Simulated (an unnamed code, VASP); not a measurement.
## Two plane-wave programs on TiO2

```xyz
6
Lattice="-1.8921 1.8921 4.7573 1.8921 -1.8921 4.7573 1.8921 1.8921 -4.7573" Properties=species:S:1:pos:R:3 pbc="T T T"
Ti    0.0000    1.8921    2.3786
Ti    0.0000    0.0000    0.0000
O     0.0000    0.0000    7.5346
O     0.0000    1.8921    0.3987
O     0.0000    1.8921    4.3586
O     0.0000    0.0000    1.9800
```

Alike in both runs: task relaxation of cell and atoms; functional PBE; dispersion D3(BJ); k mesh 10 × 10 × 10; occupations fermi-dirac, width 0.05 eV; no spin polarisation.

```csv
,VASP,unnamed code
version,VASP 6.6.1,unnamed code
potentials or method,"VASP PAW PBE potentials, release 64 (Ti_sv, O)",unnamed-code PAW
plane-wave cutoff (eV),600,420
valence electrons in the cell,48,48
```

The unnamed code gave:

| Property | Result |
| --- | --- |
| gap on the k mesh at the Fermi level, each at its own relaxed structure (eV) | 2.12 |
| relaxed volume (Å³/atom) | 11.44 |
| relaxed length of the cell vector where the two differ most in proportion (Å) | 5.484 |

Task: What did VASP give for the same quantities?

Result: gap on the k mesh at the Fermi level, each at its own relaxed structure (eV): 2.08; relaxed volume (Å³/atom): 11.46; relaxed length of the cell vector where the two differ most in proportion (Å): 5.482.

Noted on the unnamed code's run: the plane-wave basis is chosen anew once the cell has moved, so the energies of steps on either side of that aren't comparable.

How long it took:

|  | VASP | unnamed code |
| --- | --- | --- |
| wall time | not given | 50 s |
| run on | 1 core | 2 threads |
| processor | Intel Xeon Platinum 8488C (Sapphire Rapids) | Arm Neoverse V2 |
| launch command | `mpirun -np 1 vasp_std > vasp.out` | `dft run input.yaml --threads 2 --pin off --max-ram 5632MiB --backend cpu --events-out ev --progress --plain --runs-dir out` |

Each time is that of a single run on a shared host, so it is rough. The unnamed code's time covers its whole relaxation, of 7 steps. The unnamed code was a development build.
